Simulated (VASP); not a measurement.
Runs of VASP 6.6.1 on MnO. The structure is that of space group Fm-3m (No. 225), or close to it. The cells are those of the table. 

```csv
cell,gap on the mesh (eV),pressure (GPa),moment (μB)
"a = 3.165 Å, angles 60.0°, 2 atoms",none,-18.7,4.60
"a = 3.080 Å, angles 60.0°, 2 atoms",none,-13.4,4.28
"a = 3.185 Å, angles 60.0°, 2 atoms",none,-20.0,(a)
"a = 3.144 Å, angles 60.0°, 2 atoms",none,-17.3,(c)
"a = 3.101 Å, angles 60.0°, 2 atoms",none,-14.6,(b)
```

Alike in all rows: task single point; level LDA; potentials or basis VASP PAW LDA potentials, release 64 (Mn_pv, O); spin collinear, ferromagnetic start; k mesh 9 × 9 × 9; cutoff (eV) 600; smearing fermi-dirac 0.1 eV.

Problem. Fill in the values left out.

Solution. (a) 4.65; (b) 4.38; (c) 4.54.

Caveats: the cell stands under tension; a cell with one magnetic atom can't hold antiferromagnetic order, which such compounds often take; semilocal functionals often make such compounds metallic where correlation or magnetic order opens a gap, which also shifts bond lengths.

A gap of «none» marks levels without a gap at the run's occupations.

Cost: 5 timed runs behind this (LDA single point; inputs of 2 atoms) took 40 to 49 s of wall time each (median 42 s), on one MPI rank of Intel Xeon (Emerald Rapids) or Intel Xeon 8481C. Launch command: `mpirun -np 1 vasp_std > vasp.out`. The hosts were shared, so the times are rough.
